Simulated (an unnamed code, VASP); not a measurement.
**One calculation of HfSi2B2, two programs**

```xyz
5
Lattice="4.2978 0.0000 0.0000 -2.1489 3.7220 0.0000 0.0000 0.0000 4.7007" Properties=species:S:1:pos:R:3 pbc="T T T"
Hf    0.0000    0.0000    0.0000
Si    2.1489    1.2407    0.0000
Si    2.1489    1.2407    2.3504
B     0.0000    2.4813    1.5174
B     0.0000    2.4813    3.1833
```

Alike in both runs: functional PBE; k mesh 12 × 12 × 8; occupations gaussian, width 0.1 eV; no spin polarisation.

The unnamed code relaxed the structure, and its values are those at the end. VASP's run is a single point on that final structure, the one shown.

|  | VASP | unnamed code |
| --- | --- | --- |
| version | VASP 6.6.1 | unnamed code |
| potentials or method | VASP PAW PBE potentials, release 64 (Hf_pv, Si, B) | scalar-relativistic, plane waves, PAW |
| plane-wave cutoff (eV) | 520 | 420 |
| valence electrons in the cell | 24 | 40 |

|  | VASP | unnamed code | unnamed code less VASP |
| --- | --- | --- | --- |
| gap on the k mesh at the Fermi level (eV) | none | none | - |
| pressure (GPa) | -0.1 | 0.0 | +0.13 |
| rms of the force components (eV/Å) | 0.003 | 0.002 | -0.0007 |

A gap of «none» marks a metal or a gap that the smearing closes. VASP's potentials hold 24 valence electrons a cell and the unnamed code's 40, so a difference there can come from the potentials and not from the codes.

Spin-orbit coupling is off throughout.

How long it took:

|  | unnamed code | VASP |
| --- | --- | --- |
| wall time | 78 s | not given |
| run on | 1 thread | 1 core |
| processor | Intel Xeon Platinum 8488C (Sapphire Rapids) | Intel Xeon 8259CL |
| launch command | `dft run input.yaml --threads 1 --pin off --max-ram 2560MiB --backend cpu --events-out ev --progress --plain --runs-dir out` | `mpirun -np 1 vasp_std > vasp.out` |

Each run was timed once on a shared host, so it is rough. The unnamed code's time covers its whole relaxation, of 5 steps. The unnamed code was a development build.
